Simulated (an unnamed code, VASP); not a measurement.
C: VASP beside the unnamed code

```
C
1.0
     2.52371    0.00000    0.00000
    -1.26186    2.18560    0.00000
     0.00000    0.00000    4.16186
C
4
Direct
  0.33333 0.66667 0.99954
  0.66667 0.33333 0.49954
  0.33333 0.66667 0.37446
  0.66667 0.33333 0.87446
```

Change from the starting cell: strained cell.

Alike in both runs: task relaxation of the atoms; functional PBEsol; k mesh 9 × 9 × 6; occupations gaussian, width 0.02 eV; no spin polarisation.

|  | VASP | unnamed code |
| --- | --- | --- |
| version | VASP 6.6.1 | unnamed code |
| potentials or method | VASP PAW PBE potentials, release 64 (C) | scalar-relativistic, plane waves, PAW |
| plane-wave cutoff (eV) | 520 | 420 |
| valence electrons in the cell | 16 | 16 |

VASP gave:

* gap on the k mesh at the Fermi level, each at its own relaxed structure (eV): 3.14

Problem. What did the unnamed code give for the same quantities?

Solution. gap on the k mesh at the Fermi level, each at its own relaxed structure (eV): 3.16.

VASP's potentials were made for PBE, not for PBEsol, and the unnamed code warns of the same on its side. The unnamed code's warnings: stress scf threshold loose.

Cost of the runs:

|  | VASP | unnamed code |
| --- | --- | --- |
| wall time | not given | 0.69 s |
| run on | 1 core | 8 threads |
| processor | Intel Xeon 8259CL | Arm Neoverse V1 |
| launch command | `mpirun -np 1 vasp_std > vasp.out` | `dft run input.yaml --threads 8 --pin off --max-ram 22528MiB --backend cpu --events-out ev --progress --plain --runs-dir out` |

Each time is that of a single run on a shared host, so it is rough. The unnamed code's time covers its whole relaxation, of 3 steps. The unnamed code was a development build. These times show the scale of the cost.
